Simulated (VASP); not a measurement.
# Ba3Bi2 (R3m) in VASP: single point with PBE

Aim: the single point of Ba3Bi2 with PBE.

Program: VASP 6.6.1. These are calculated values, not measurements. Logs are shortened: lines on timing, memory, paths and dates and some standing lists are left out, and cuts for length are marked.

### 1 The cell of the first run

The structure is trigonal, space group R3m (No. 160). Conventional cell: a = 9.125 Å, b = 9.125 Å, c = 12.619 Å, α = 90.00°, β = 90.00°, γ = 120.00°. Ba (site symmetry m) has 3 Bi at 3.34 to 3.59 Å and 2 Ba at 4.21 Å within 4.4 Å. Bi (site symmetry 3m) has 6 Ba at 3.34 to 3.45 Å within 4.4 Å. Within 5.1 Å of Bi (site symmetry 3m) lie 9 Ba at 3.59 to 4.83 Å and 1 Bi at 5.08 Å.

The cell was generated, and may not be a known phase.

### 2 Single point, PBE

File INCAR:

```
PREC = Accurate
ENCUT = 500
EDIFF = 1E-6
ISMEAR = 0
SIGMA = 0.2
LREAL = False
LASPH = True
NELM = 120
ALGO = Normal
ISIF = 2
LWAVE = False
LCHARG = False
GGA = PE
NBANDS = 38
GGA_COMPAT = False
```

File KPOINTS:

```
Automatic mesh
0
Gamma
  3 3 3
```

File POSCAR:

```
Ba3Bi2
1.0
    4.5625795873      2.6342065529      4.2062048189
   -4.5625795873      2.6342065529      4.2062048189
    0.0000000000     -5.2684131058      4.2062048189
Ba Bi
3 2
Direct
    0.5389349357      0.0771915205      0.5389349357
    0.5389349357      0.5389349357      0.0771915205
    0.0771915205      0.5389349357      0.5389349357
    0.5786948005      0.5786948005      0.5786948005
    0.1761063776      0.1761063776      0.1761063776
```

Potentials or basis: VASP PAW PBE potentials, release 64 (Ba_sv, Bi_d).

Started as:

```sh
$ cat potpaw_PBE.64/Ba_sv/POTCAR potpaw_PBE.64/Bi_d/POTCAR > POTCAR
$ mpirun -np 1 vasp_std > vasp.out
```

OUTCAR:

```text
PREC = Accurate
   ENCUT = 500
   EDIFF = 1E-6
   ISMEAR = 0
   LREAL = False
   LASPH = True
   NELM = 120
   ISIF = 2
   GGA = PE

 ion  position               nearest neighbor table
   1  0.539  0.077  0.539-   4 3.34   4 3.45   5 3.59   2 4.21   3 4.21
   2  0.539  0.539  0.077-   4 3.34   4 3.45   5 3.59   1 4.21   3 4.21
   3  0.077  0.539  0.539-   4 3.34   4 3.45   5 3.59   2 4.21   1 4.21
   4  0.579  0.579  0.579-   2 3.34   1 3.34   3 3.34   2 3.45   1 3.45   3 3.45
   5  0.176  0.176  0.176-   2 3.59   1 3.59   3 3.59

  LATTYP: Found a trigonal (rhomboedric) cell.
 ALAT       =     6.7415380762
 COS(alpha) =     0.0839210193

  Lattice vectors:

 A1 = (   4.5625795873,   2.6342065529,   4.2062048189)
 A2 = (  -4.5625795873,   2.6342065529,   4.2062048189)
 A3 = (   0.0000000000,  -5.2684131058,   4.2062048189)

Analysis of symmetry for initial positions (statically):
=====================================================================
 Subroutine PRICEL returns:
 Original cell was already a primitive cell.

 Routine SETGRP: Setting up the symmetry group for a
 trigonal (rhombohedral) supercell.

 Subroutine GETGRP returns: Found  6 space group operations
 (whereof  6 operations were pure point group operations)
 out of a pool of 12 trial point group operations.

The static configuration has the point symmetry C_3v.

Analysis of symmetry for dynamics (positions and initial velocities):
=====================================================================
 Subroutine PRICEL returns:
 Original cell was already a primitive cell.

 Routine SETGRP: Setting up the symmetry group for a
 trigonal (rhombohedral) supercell.

 Subroutine GETGRP returns: Found  6 space group operations
 (whereof  6 operations were pure point group operations)
 out of a pool of 12 trial point group operations.

The dynamic configuration has the point symmetry C_3v.

 Subroutine INISYM returns: Found  6 space group operations
 (whereof  6 operations are pure point group operations),
 and found     1 'primitive' translations

----------------------------------------------------------------------------------------

                                     Primitive cell

  volume of cell :     303.3206

  direct lattice vectors                    reciprocal lattice vectors
     4.562579587  2.634206553  4.206204819     0.109587129  0.063270159  0.079248003
    -4.562579587  2.634206553  4.206204819    -0.109587129  0.063270159  0.079248003
     0.000000000 -5.268413106  4.206204819     0.000000000 -0.126540317  0.079248003

  length of vectors
     6.741538076  6.741538076  6.741538076     0.149307394  0.149307394  0.149307394

  position of ions in fractional coordinates (direct lattice)
     0.538934936  0.077191521  0.538934936
     0.538934936  0.538934936  0.077191521
     0.077191521  0.538934936  0.538934936
     0.578694801  0.578694801  0.578694801
     0.176106378  0.176106378  0.176106378

  ion indices of the primitive-cell ions
   primitive index   ion index
                 1           1
                 2           2
                 3           3
                 4           4
                 5           5

----------------------------------------------------------------------------------------

 KPOINTS: Automatic mesh

Automatic generation of k-mesh.
 Grid dimensions read from file:
 generate k-points for:    3    3    3

 Generating k-lattice:

  Cartesian coordinates                     Fractional coordinates (reciprocal lattice)
     0.036529043  0.021090053  0.026416001     0.333333333  0.000000000 -0.000000000
    -0.036529043  0.021090053  0.026416001     0.000000000  0.333333333 -0.000000000
     0.000000000 -0.042180106  0.026416001    -0.000000000 -0.000000000  0.333333333

  Length of vectors
     0.049769131  0.049769131  0.049769131

  Shift w.r.t. Gamma in fractional coordinates (k-lattice)
     0.000000000  0.000000000  0.000000000

 Subroutine IBZKPT returns following result:
 ===========================================

 Found      6 irreducible k-points:

 Following reciprocal coordinates:
            Coordinates               Weight
  0.000000  0.000000  0.000000      1.000000
  0.333333 -0.000000 -0.000000      6.000000
  0.333333  0.333333 -0.000000      6.000000
 -0.333333  0.333333  0.000000      6.000000
  0.333333  0.333333  0.333333      2.000000
 -0.333333  0.333333  0.333333      6.000000
   k-points           NKPTS =      6   k-points in BZ     NKDIM =      6   number of bands    NBANDS=     38
   number of dos      NEDOS =    301   number of ions     NIONS =      5
   total plane-waves  NPLWV = 125000
   dimension x,y,z NGX =    50 NGY =   50 NGZ =   50
   dimension x,y,z NGXF=   100 NGYF=  100 NGZF=  100
   ions per type =               3   2
   NGX,Y,Z   is equivalent  to a cutoff of  12.33, 12.33, 12.33 a.u.
   NGXF,Y,Z  is equivalent  to a cutoff of  24.66, 24.66, 24.66 a.u.
 SYSTEM =  unknown system
   PREC   = accura    normal or accurate (medium, high low for compatibility)
   ISTART =      0    job   : 0-new  1-cont  2-samecut
   ICHARG =      2    charge: 1-file 2-atom 10-const
   ISPIN  =      1    spin polarized calculation?
   LNONCOLLINEAR =      F non collinear calculations
   LSORBIT =      F    spin-orbit coupling
   LASPH  =      T    aspherical Exc in radial PAW
   ENCUT  =  500.0 eV  36.75 Ry    6.06 a.u.  12.29 12.29 12.29*2*pi/ulx,y,z
   NELM   =    120;   NELMIN=  2; NELMDL= -5     # of ELM steps
   EDIFF  = 0.1E-05   stopping-criterion for ELM
   LREAL  =      F    real-space projection
   EDIFFG = 0.1E-04   stopping-criterion for IOM
   NSW    =      0    number of steps for IOM
   IBRION =     -1    ionic relax: 0-MD 1-quasi-New 2-CG
   NFREE  =      0    steps in history (QN), initial steepest desc. (CG)
   ISIF   =      2    stress and relaxation
   ISYM   =      2    0-nonsym 1-usesym 2-fastsym
   POTIM  = 0.5000    time-step for ionic-motion
   TEBEG  =    0.0;   TEEND  =   0.0 temperature during run
   PSTRESS=    0.0 pullay stress
   NELECT =      60.0000    total number of electrons
   NUPDOWN=      -1.0000    fix difference up-down
   EMIN   =  10.00;   EMAX   =-10.00  energy-range for DOS
   EFERMI =   0.00;   METHOD = LEGACY
   ISMEAR =     0;   SIGMA  =   0.20  broadening in eV -4-tet -1-fermi 0-gaus
   EFERMI_NEDOS =   21; number of points for ismear=-14 and -15
   IALGO  =     38    algorithm
   IMIX   =      4    mixing-type and parameters
     AMIX     =   0.40;   BMIX     =  1.00
     AMIX_MAG =   1.60;   BMIX_MAG =  1.00
  volume/ion in A,a.u.               =      60.66       409.38
  Fermi-wavevector in a.u.,A,eV,Ry     =   0.953875  1.802562 12.379624  0.909877
  Thomas-Fermi vector in A             =   2.082570
   LORBIT       =      0    0 simple, 1 ext, 2 COOP (PROOUT), +10 PAW based schemes
   GGA     = PE    functional components
   LHFCALC =     F    Hartree Fock is set to
   AEXX    =    0.0000 exact exchange contribution
   IVDW    =     0    specifies the selected vdW correction
   LEPSILON=     F    determine dielectric tensor
   LRPA    =     F    only Hartree local field effects (RPA)
 non-spin polarized calculation
 Gauss-broadening in eV      SIGMA  =   0.20
  energy-cutoff  :      500.00
  volume of cell :      303.32
 maximum number of plane-waves:      7705
 NGX is ok and might be reduce to    50

 number of electron      59.9999993 magnetization

 Free energy of the ion-electron system (eV)
  ---------------------------------------------------
  ext. energy  EPLUGINS =         0.00000000
  ---------------------------------------------------
  free energy    TOTEN  =       -16.56462727 eV

  energy without entropy =      -16.55767524  energy(sigma->0) =      -16.56115126

 E-fermi :   1.4949     XC(G=0):  -7.0807

 val. band max:        1.2715742043   @ k =   0.0000   0.0000   0.0000
 cond. band min:       1.6295678586   @ k =   0.0000   0.0000   0.0000
 fundamental gap:      0.3579936542
 Fermi energy:         1.4948935702

 k-point     1 :       0.0000    0.0000    0.0000
  band No.  band energies     occupation
      1     -26.9217      2.00000
      2     -26.8926      2.00000
      3     -26.8926      2.00000
      4     -19.8647      2.00000
      5     -19.8647      2.00000
      6     -19.8318      2.00000
[... 30 lines left out ...]
     37       4.6457      0.00000
     38       4.8350      0.00000

 k-point     2 :       0.3333   -0.0000   -0.0000
  band No.  band energies     occupation
      1     -26.9181      2.00000
      2     -26.8953      2.00000
      3     -26.8926      2.00000
      4     -19.8707      2.00000
      5     -19.8648      2.00000
      6     -19.8317      2.00000
[... 30 lines left out ...]
     37       4.2346      0.00000
     38       4.5701      0.00000

 k-point     3 :       0.3333    0.3333   -0.0000
  band No.  band energies     occupation
      1     -26.9160      2.00000
      2     -26.8949      2.00000
      3     -26.8941      2.00000
      4     -19.8735      2.00000
      5     -19.8678      2.00000
      6     -19.8316      2.00000
[... 30 lines left out ...]
     37       4.1919      0.00000
     38       4.4991      0.00000

 k-point     4 :      -0.3333    0.3333    0.0000
  band No.  band energies     occupation
      1     -26.9150      2.00000
      2     -26.8965      2.00000
      3     -26.8935      2.00000
      4     -19.8736      2.00000
      5     -19.8677      2.00000
      6     -19.8316      2.00000
[... 30 lines left out ...]
     37       3.9680      0.00000
     38       4.2522      0.00000

 k-point     5 :       0.3333    0.3333    0.3333
  band No.  band energies     occupation
      1     -26.9158      2.00000
      2     -26.8941      2.00000
      3     -26.8941      2.00000
      4     -19.8735      2.00000
      5     -19.8735      2.00000
      6     -19.8316      2.00000
[... 30 lines left out ...]
     37       4.3816      0.00000
     38       4.5014      0.00000

 k-point     6 :      -0.3333    0.3333    0.3333
  band No.  band energies     occupation
      1     -26.9139      2.00000
      2     -26.8961      2.00000
      3     -26.8941      2.00000
      4     -19.8736      2.00000
      5     -19.8735      2.00000
      6     -19.8315      2.00000
[... 30 lines left out ...]
     37       3.9872      0.00000
     38       4.0914      0.00000

------------------------ aborting loop because EDIFF is reached ----------------------------------------

  FORCE on cell =-STRESS in cart. coord.  units (eV):
  Direction    XX          YY          ZZ          XY          YZ          ZX
  --------------------------------------------------------------------------------------
  -------------------------------------------------------------------------------------
  Total        0.4616191      0.4616191      0.1780595      0.0000000      0.0000000      0.0000000
  in kB        2.4383294      2.4383294      0.9405324      0.0000000      0.0000000      0.0000000
  external PRESSURE =       1.9390637 kB  Pullay stress =       0.0000000 kB

 VOLUME and BASIS-vectors are now :
 -----------------------------------------------------------------------------
  energy-cutoff  :      500.00
  volume of cell :      303.32
      direct lattice vectors                 reciprocal lattice vectors
     4.562579587  2.634206553  4.206204819     0.109587129  0.063270159  0.079248003
    -4.562579587  2.634206553  4.206204819    -0.109587129  0.063270159  0.079248003
     0.000000000 -5.268413106  4.206204819     0.000000000 -0.126540317  0.079248003

 POSITION                                       TOTAL-FORCE (eV/Angst)
 -----------------------------------------------------------------------------------
      2.10674     -1.21633      4.85842         0.007679     -0.004433      0.013476
      0.00000      2.43266      4.85842         0.000000      0.008867      0.013476
     -2.10674     -1.21633      4.85842        -0.007679     -0.004433      0.013476
      0.00000      0.00000      7.30233         0.000000      0.000000      0.073325
      0.00000      0.00000      2.22222         0.000000      0.000000     -0.113752
 -----------------------------------------------------------------------------------
    total drift:                                0.000000      0.000000      0.000551

  FREE ENERGIE OF THE ION-ELECTRON SYSTEM (eV)
  ---------------------------------------------------
  free  energy   TOTEN  =       -16.5646272737 eV

  energy  without entropy=      -16.5576752444  energy(sigma->0) =      -16.56115126
```

Run time: 1.7 min. Hardware: 1 thread of Intel Xeon (Emerald Rapids), shared host; peak memory 0.36 GiB.

What came out:

* Free energy: -16.5646 eV
* Pressure: 0.2 GPa
* Largest force: 0.114 eV/Å
* Band gap on the k mesh: 0.36 eV

Forces in eV/Å, atoms in the order of the input:
```
Ba   0.008 -0.004  0.013
Ba   0.000  0.009  0.013
Ba  -0.008 -0.004  0.013
Bi   0.000  0.000  0.073
Bi   0.000  0.000 -0.114
```

Caveat: spin-orbit coupling is left out, which moves the levels of the heavy elements.
